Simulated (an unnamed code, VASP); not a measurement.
# Au: VASP beside the unnamed code

```
Au
1.0
     0.00000    2.07910    2.07910
     2.07910    0.00000    2.07910
     2.07910    2.07910    0.00000
Au
1
Direct
  0.00000 0.00000 0.00000
```

Alike in both runs: functional PBE; k mesh 24 × 24 × 24; occupations gaussian, width 0.1 eV; no spin polarisation.

The unnamed code relaxed the structure, and its values are those at the end. VASP's run is a single point on that final structure, the one shown.

```csv
,VASP,unnamed code
version,VASP 6.6.1,unnamed code
potentials or method,"VASP PAW PBE potentials, release 64 (Au)","scalar-relativistic, plane waves, PAW"
plane-wave cutoff (eV),520,420
valence electrons in the cell,11,19
```

```tsv
	VASP	unnamed code	unnamed code less VASP
gap on the k mesh at the Fermi level (eV)	none	none	-
pressure (GPa)	-0.2	0.0	+0.15
```

A gap of «none» marks a metal or a gap that the smearing closes. VASP's potentials hold 11 valence electrons a cell and the unnamed code's 19, so a difference there can come from the potentials and not from the codes.

Neither program's run includes spin-orbit coupling.

Cost of the runs:

|  | VASP | unnamed code |
| --- | --- | --- |
| wall time | not given | 27 s |
| run on | 1 core | 1 thread |
| processor | Intel Xeon 8259CL | Arm Neoverse V1 |
| launch command | `mpirun -np 1 vasp_std > vasp.out` | `dft run input.yaml --threads 1 --pin off --max-ram 3072MiB --backend cpu --events-out ev --progress --plain --runs-dir out` |

Each run was timed once on a shared host, so it is rough. The unnamed code's time covers its whole relaxation, of 4 steps. The unnamed code was a development build. These times show the scale of the cost.
